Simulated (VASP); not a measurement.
# Zn4Se3S (Cm) in VASP: single point with PBEsol

Aim: the single point of Zn4Se3S with PBEsol.

Everything below comes from runs of VASP 6.6.1. Logs are shortened: lines on timing, memory, paths and dates and some standing lists are left out, and cuts for length are marked.

### Step 1. The cell of the first run

The structure is monoclinic, space group Cm (No. 8). Conventional cell: a = 13.130 Å, b = 3.968 Å, c = 6.811 Å, α = 90.00°, β = 100.73°, γ = 90.00°. Within 3.1 Å of Zn (site symmetry m) lie 1 S at 2.33 Å and 3 Se at 2.44 Å. Within 3.1 Å of Zn (site symmetry m) lie 2 S at 2.37 Å and 2 Se at 2.45 to 2.46 Å. Within 3.2 Å of Zn (site symmetry m) lie 4 Se at 2.43 to 2.44 Å. Within 3.1 Å of Zn (site symmetry m) lie 1 S at 2.35 Å and 3 Se at 2.45 Å. Within 3.1 Å of S (site symmetry m) lie 4 Zn at 2.33 to 2.37 Å. Se (site symmetry m) has 4 Zn at 2.43 to 2.45 Å within 3.2 Å. Within 3.2 Å of Se (site symmetry m) lie 4 Zn at 2.44 to 2.46 Å. Within 3.2 Å of Se (site symmetry m) lie 4 Zn at 2.43 to 2.45 Å.

### Step 2. Single point, PBEsol (strained cell)

The input, INCAR:

```
  ALGO = Normal
  EDIFF = 1E-6
  ENCUT = 520
  GGA = PS
  ISIF = 2
  ISMEAR = 0
  LASPH = T
  LCHARG = T
  LELF = T
  LREAL = F
  LVHAR = T
  LWAVE = F
  NBANDS = 46
  NELM = 80
  PREC = Accurate
  SIGMA = 0.02
```

The input, KPOINTS:

```
k-points
0
Gamma
  8 8 4
```

The input, POSCAR:

```
Zn4Se3S
1.0
   -2.8060996072      2.8060996072      0.0000000000
   -2.8068721762     -5.6129717835      2.7663484947
    2.8071867933      2.8071867933      5.5343887671
Zn S Se
4 1 3
Direct
    0.0075614702      0.0151229404      0.0019456736
    0.7461098886      0.4922197772      0.2386128355
    0.4981483754     -0.0037032491      0.4997929537
    0.2482532482      0.4965064963      0.7599039090
    0.1883592443      0.3767184887      0.0635385506
    0.9357812141      0.8715624283      0.3079292796
    0.6873785331      0.3747570662      0.5618523915
    0.4384080261      0.8768160521      0.8164244064
```

Potentials or basis: VASP PAW PBE potentials, release 64 (Zn, S, Se).

Launch:

```sh
> cat potpaw_PBE.64/Zn/POTCAR potpaw_PBE.64/S/POTCAR potpaw_PBE.64/Se/POTCAR > POTCAR
> mpirun -np 1 vasp_std > vasp.out
```

OUTCAR:

```text
EDIFF = 1E-6
   ENCUT = 520
   GGA = PS
   ISIF = 2
   ISMEAR = 0
   LASPH = T
   LREAL = F
   NELM = 80
   PREC = Accurate

 ion  position               nearest neighbor table
   1  0.008  0.015  0.002-   5 2.33   8 2.44   8 2.44   6 2.44
   2  0.746  0.492  0.239-   5 2.37   5 2.37   6 2.45   7 2.46
   3  0.498  0.996  0.500-   8 2.43   6 2.43   6 2.43   7 2.44
   4  0.248  0.497  0.760-   5 2.35   7 2.45   7 2.45   8 2.45
   5  0.188  0.377  0.064-   1 2.33   4 2.35   2 2.37   2 2.37
   6  0.936  0.872  0.308-   3 2.43   3 2.43   1 2.44   2 2.45
   7  0.687  0.375  0.562-   3 2.44   4 2.45   4 2.45   2 2.46
   8  0.438  0.877  0.816-   3 2.43   1 2.44   1 2.44   4 2.45

  LATTYP: Found a base centered monoclinic cell.
 ALAT       =    13.1300525737
 B/A-ratio  =     0.3022397740
 C/A-ratio  =     0.5187355068
 COS(beta)  =    -0.1862039504

  Lattice vectors:

 A1 = (  -5.6129717834,  -2.8068721763,   2.7663484947)
 A2 = (  -2.8068721762,  -5.6129717835,   2.7663484947)
 A3 = (   2.8071867933,   2.8071867933,   5.5343887671)

Analysis of symmetry for initial positions (statically):
=====================================================================
 Subroutine PRICEL returns:
 Original cell was already a primitive cell.

 Routine SETGRP: Setting up the symmetry group for a
 base centered monoclinic supercell.

 Subroutine GETGRP returns: Found  2 space group operations
 (whereof  2 operations were pure point group operations)
 out of a pool of  4 trial point group operations.

The static configuration has the point symmetry C_1h.

Analysis of symmetry for dynamics (positions and initial velocities):
=====================================================================
 Subroutine PRICEL returns:
 Original cell was already a primitive cell.

 Routine SETGRP: Setting up the symmetry group for a
 base centered monoclinic supercell.

 Subroutine GETGRP returns: Found  2 space group operations
 (whereof  2 operations were pure point group operations)
 out of a pool of  4 trial point group operations.

The dynamic configuration has the point symmetry C_1h.

 Subroutine INISYM returns: Found  2 space group operations
 (whereof  2 operations are pure point group operations),
 and found     1 'primitive' translations

----------------------------------------------------------------------------------------

                                     Primitive cell

  volume of cell :     174.3430

  direct lattice vectors                    reciprocal lattice vectors
    -2.806099607  2.806099607  0.000000000    -0.222722046  0.133644492  0.045182466
    -2.806872176 -5.612971783  2.766348495    -0.089077554 -0.089077554  0.090364932
     2.807186793  2.807186793  5.534388767     0.044525162  0.044525162  0.135519772

  length of vectors
     3.968424122  6.858328342  6.811024476     0.263642589  0.155033681  0.149434229

  position of ions in fractional coordinates (direct lattice)
     0.007561470  0.015122940  0.001945674
     0.746109889  0.492219777  0.238612835
     0.498148375  0.996296751  0.499792954
     0.248253248  0.496506496  0.759903909
     0.188359244  0.376718489  0.063538551
     0.935781214  0.871562428  0.307929280
     0.687378533  0.374757066  0.561852391
     0.438408026  0.876816052  0.816424406

  ion indices of the primitive-cell ions
   primitive index   ion index
                 1           1
                 2           2
                 3           3
                 4           4
                 5           5
                 6           6
                 7           7
                 8           8

----------------------------------------------------------------------------------------

 KPOINTS: k-points

Automatic generation of k-mesh.
 Grid dimensions read from file:
 generate k-points for:    8    8    4

 Generating k-lattice:

  Cartesian coordinates                     Fractional coordinates (reciprocal lattice)
    -0.027840256  0.016705561  0.005647808     0.125000000 -0.000000000  0.000000000
    -0.011134694 -0.011134694  0.011295617     0.000000000  0.125000000  0.000000000
     0.011131291  0.011131291  0.033879943     0.000000000 -0.000000000  0.250000000

  Length of vectors
     0.032955324  0.019379210  0.037358557

  Shift w.r.t. Gamma in fractional coordinates (k-lattice)
     0.000000000  0.000000000  0.000000000

 Subroutine IBZKPT returns following result:
 ===========================================

 Found     78 irreducible k-points:

 Following reciprocal coordinates:
            Coordinates               Weight
  0.000000  0.000000  0.000000      1.000000
  0.125000 -0.000000  0.000000      4.000000
  0.250000 -0.000000  0.000000      4.000000
  0.375000 -0.000000  0.000000      4.000000
  0.500000 -0.000000  0.000000      2.000000
  0.000000  0.125000  0.000000      2.000000
[... 16 lines left out ...]
  0.125000 -0.000000  0.250000      4.000000
  0.250000 -0.000000  0.250000      4.000000
 [... further k-points ...]
   k-points           NKPTS =     78   k-points in BZ     NKDIM =     78   number of bands    NBANDS=     46
   number of dos      NEDOS =    301   number of ions     NIONS =      8
   total plane-waves  NPLWV =  87480
   dimension x,y,z NGX =    30 NGY =   54 NGZ =   54
   dimension x,y,z NGXF=    60 NGYF=  108 NGZF=  108
   ions per type =               4   1   3
   NGX,Y,Z   is equivalent  to a cutoff of  12.57, 13.09, 13.18 a.u.
   NGXF,Y,Z  is equivalent  to a cutoff of  25.14, 26.18, 26.36 a.u.
 SYSTEM =  unknown system
   PREC   = accura    normal or accurate (medium, high low for compatibility)
   ISTART =      0    job   : 0-new  1-cont  2-samecut
   ICHARG =      2    charge: 1-file 2-atom 10-const
   ISPIN  =      1    spin polarized calculation?
   LNONCOLLINEAR =      F non collinear calculations
   LSORBIT =      F    spin-orbit coupling
   LASPH  =      T    aspherical Exc in radial PAW
   ENCUT  =  520.0 eV  38.22 Ry    6.18 a.u.   7.38 12.75 12.66*2*pi/ulx,y,z
   NELM   =     80;   NELMIN=  2; NELMDL= -5     # of ELM steps
   EDIFF  = 0.1E-05   stopping-criterion for ELM
   LREAL  =      F    real-space projection
   EDIFFG = 0.1E-04   stopping-criterion for IOM
   NSW    =      0    number of steps for IOM
   IBRION =     -1    ionic relax: 0-MD 1-quasi-New 2-CG
   NFREE  =      0    steps in history (QN), initial steepest desc. (CG)
   ISIF   =      2    stress and relaxation
   ISYM   =      2    0-nonsym 1-usesym 2-fastsym
   POTIM  = 0.5000    time-step for ionic-motion
   TEBEG  =    0.0;   TEEND  =   0.0 temperature during run
   PSTRESS=    0.0 pullay stress
   NELECT =      72.0000    total number of electrons
   NUPDOWN=      -1.0000    fix difference up-down
   EMIN   =  10.00;   EMAX   =-10.00  energy-range for DOS
   EFERMI =   0.00;   METHOD = LEGACY
   ISMEAR =     0;   SIGMA  =   0.02  broadening in eV -4-tet -1-fermi 0-gaus
   EFERMI_NEDOS =   21; number of points for ismear=-14 and -15
   IALGO  =     38    algorithm
   IMIX   =      4    mixing-type and parameters
     AMIX     =   0.40;   BMIX     =  1.00
     AMIX_MAG =   1.60;   BMIX_MAG =  1.00
  volume/ion in A,a.u.               =      21.79       147.07
  Fermi-wavevector in a.u.,A,eV,Ry     =   1.219132  2.303826 20.222116  1.486284
  Thomas-Fermi vector in A             =   2.354395
   LORBIT       =      0    0 simple, 1 ext, 2 COOP (PROOUT), +10 PAW based schemes
   GGA     = PS    functional components
   LHFCALC =     F    Hartree Fock is set to
   AEXX    =    0.0000 exact exchange contribution
   IVDW    =     0    specifies the selected vdW correction
   LEPSILON=     F    determine dielectric tensor
   LRPA    =     F    only Hartree local field effects (RPA)
 non-spin polarized calculation
 Gauss-broadening in eV      SIGMA  =   0.02
  energy-cutoff  :      520.00
  volume of cell :      174.34
 maximum number of plane-waves:      4725
 NGX is ok and might be reduce to    30

 number of electron      72.0000019 magnetization

 Free energy of the ion-electron system (eV)
  ---------------------------------------------------
  ext. energy  EPLUGINS =         0.00000000
  ---------------------------------------------------
  free energy    TOTEN  =       -27.85328937 eV

  energy without entropy =      -27.85328937  energy(sigma->0) =      -27.85328937

 E-fermi :   1.8316     XC(G=0):  -9.6451

 val. band max:        1.7450662459   @ k =   0.0000   0.0000   0.0000
 cond. band min:       3.0550625518   @ k =   0.0000   0.0000   0.0000
 fundamental gap:      1.3099963059
 Fermi energy:         1.8316326206

 k-point     1 :       0.0000    0.0000    0.0000
  band No.  band energies     occupation
      1     -11.6244      2.00000
      2     -10.7795      2.00000
      3     -10.6520      2.00000
      4     -10.6113      2.00000
      5      -4.9043      2.00000
      6      -4.8984      2.00000
[... 38 lines left out ...]
     45       7.5936      0.00000
     46       8.0606      0.00000

 k-point     2 :       0.1250   -0.0000    0.0000
  band No.  band energies     occupation
      1     -11.5459      2.00000
      2     -10.7505      2.00000
      3     -10.6419      2.00000
      4     -10.5778      2.00000
      5      -4.9040      2.00000
      6      -4.8756      2.00000
[... 38 lines left out ...]
     45       7.7833      0.00000
     46       7.8933      0.00000

 k-point     3 :       0.2500   -0.0000    0.0000
  band No.  band energies     occupation
      1     -11.3297      2.00000
      2     -10.6780      2.00000
      3     -10.5972      2.00000
      4     -10.5349      2.00000
      5      -4.8887      2.00000
      6      -4.8497      2.00000
[... 1018 lines left out ...]
     45       7.9708      0.00000
     46       8.1564      0.00000

 k-point    24 :       0.2500   -0.0000    0.2500
  band No.  band energies     occupation
      1     -11.2381      2.00000
      2     -10.7986      2.00000
      3     -10.6463      2.00000
      4     -10.4740      2.00000
      5      -4.8706      2.00000
      6      -4.8399      2.00000
[... 38 lines left out ...]
     45       8.2355      0.00000
     46       8.2871      0.00000

 [... further k-points ...]

------------------------ aborting loop because EDIFF is reached ----------------------------------------

  FORCE on cell =-STRESS in cart. coord.  units (eV):
  Direction    XX          YY          ZZ          XY          YZ          ZX
  --------------------------------------------------------------------------------------
  -------------------------------------------------------------------------------------
  Total       -0.8215288     -0.8215288     -0.2642333     -0.0019772      0.0003819      0.0003819
  in kB       -7.5496860     -7.5496860     -2.4282519     -0.0181703      0.0035094      0.0035095
  external PRESSURE =      -5.8425413 kB  Pullay stress =       0.0000000 kB

 VOLUME and BASIS-vectors are now :
 -----------------------------------------------------------------------------
  energy-cutoff  :      520.00
  volume of cell :      174.34
      direct lattice vectors                 reciprocal lattice vectors
    -2.806099607  2.806099607  0.000000000    -0.222722046  0.133644492  0.045182466
    -2.806872176 -5.612971783  2.766348495    -0.089077554 -0.089077554  0.090364932
     2.807186793  2.807186793  5.534388767     0.044525162  0.044525162  0.135519772

 POSITION                                       TOTAL-FORCE (eV/Angst)
 -----------------------------------------------------------------------------------
     -0.05820     -0.05820      0.05260        -0.001734     -0.001734      0.000420
     -2.80543      0.00067      2.68223         0.000114      0.000114     -0.000370
     -2.79132     -2.79132      5.52215        -0.000130     -0.000130     -0.000043
      0.04294      0.04294      5.57911         0.001530      0.001530      0.002902
     -1.40759     -1.40759      1.39378        -0.000063     -0.000063      0.000561
     -4.20784     -1.40175      4.11525         0.000231      0.000231     -0.002492
     -1.40352      1.40258      4.14622        -0.001558     -0.001558     -0.000466
     -1.39947     -1.39947      6.94399         0.001610      0.001610     -0.000513
 -----------------------------------------------------------------------------------
    total drift:                                0.000751      0.000010      0.000427

  FREE ENERGIE OF THE ION-ELECTRON SYSTEM (eV)
  ---------------------------------------------------
  free  energy   TOTEN  =       -27.8532893700 eV

  energy  without entropy=      -27.8532893700  energy(sigma->0) =      -27.85328937
```

It took 12 min on 1 thread of Intel Xeon Platinum 8259CL at 2.50GHz (Skylake/Cascade Lake), shared host; peak memory 0.63 GiB.

Results:

* Free energy: -27.8533 eV
* Pressure: -0.6 GPa
* Largest force: 0.004 eV/Å
* Band gap on the k mesh: 1.31 eV

Forces on the atoms (eV/Å):
```
Zn  -0.002 -0.002  0.000
Zn   0.000  0.000  0.000
Zn   0.000  0.000  0.000
Zn   0.002  0.002  0.003
S    0.000  0.000  0.001
Se   0.000  0.000 -0.002
Se  -0.002 -0.002  0.000
Se   0.002  0.002 -0.001
```

Stress tensor (GPa, compression positive):
```
-0.75  0.00  0.00
 0.00 -0.75  0.00
 0.00  0.00 -0.24
```

Levels at points of the mesh, in eV from the valence-band top:
```csv
k point,band 32,band 33,band 34,band 35,band 36,band 37,band 38,band 39,band 40,band 41
"(0.00, 0.00, 0.00)",-0.96,-0.94,-0.08,-0.02,0.00,1.31,2.58,3.57,3.77,5.45
"(0.50, 0.00, 0.00)",-2.33,-2.23,-2.08,-1.51,-1.26,4.24,4.27,4.35,4.44,5.39
"(0.00, 0.50, 0.00)",-0.92,-0.71,-0.59,-0.38,-0.32,2.50,2.68,2.82,2.93,3.36
"(0.00, 0.00, 0.50)",-1.30,-0.96,-0.91,-0.75,-0.71,3.30,3.48,3.85,4.02,4.90
"(0.50, 0.00, 0.50)",-2.23,-1.82,-1.50,-0.96,-0.89,2.56,2.86,3.49,3.65,3.85
"(0.00, 0.50, 0.50)",-1.60,-1.52,-1.44,-0.71,-0.45,3.33,3.53,3.72,3.76,4.33
```

Caveat: the cell differs from its parent crystal (strained cell); the PAW data sets were made with another functional, which shifts forces and pressure a little.
